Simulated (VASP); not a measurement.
Runs of VASP 6.6.1 on Cr3Pd. The structure is that of space group Pm-3m (No. 221), or close to it. The cells are those of the table. 

```csv
cell,further INCAR settings,gap on the mesh (eV),pressure (GPa)
"a = 3.718 Å, 4 atoms",ALGO = Fast; EDIFF = 1e-06; NBANDS = 31,none,(a)
"a = 3.979 Å, 4 atoms",ALGO = Fast; EDIFF = 1e-06; NBANDS = 31,none,-37.0
"a = 3.786 Å, 4 atoms",ALGO = Fast; EDIFF = 1e-07; NBANDS = 31,none,-22.9
"a = 3.875 Å, 4 atoms",ALGO = Fast; EDIFF = 1e-06; NBANDS = 31,none,-31.2
```

Alike in all rows: task single point; level PBEsol; potentials or basis VASP PAW PBE potentials, release 64 (Cr_pv, Pd); no spin polarisation; k mesh 12 × 12 × 12; cutoff (eV) 520; smearing gaussian 0.1 eV.

Task: Estimate the missing entries.

Result: (a) -13.5.

Caveats: the cell stands under tension; the PAW data sets were made with another functional, which shifts forces and pressure a little; the run has no spin polarisation.

A k mesh can miss the band edges, and the runs leave out spin-orbit coupling on Pd.

A gap of «none» marks levels without a gap at the run's occupations.

Timing: 4 timed runs behind this (PBEsol single point; inputs of 4 atoms) took 3.9 to 5.8 min of wall time each, on one MPI rank of Intel Xeon 8481C. Launch command: `mpirun -np 1 vasp_std > vasp.out`. The hosts were shared with other jobs.
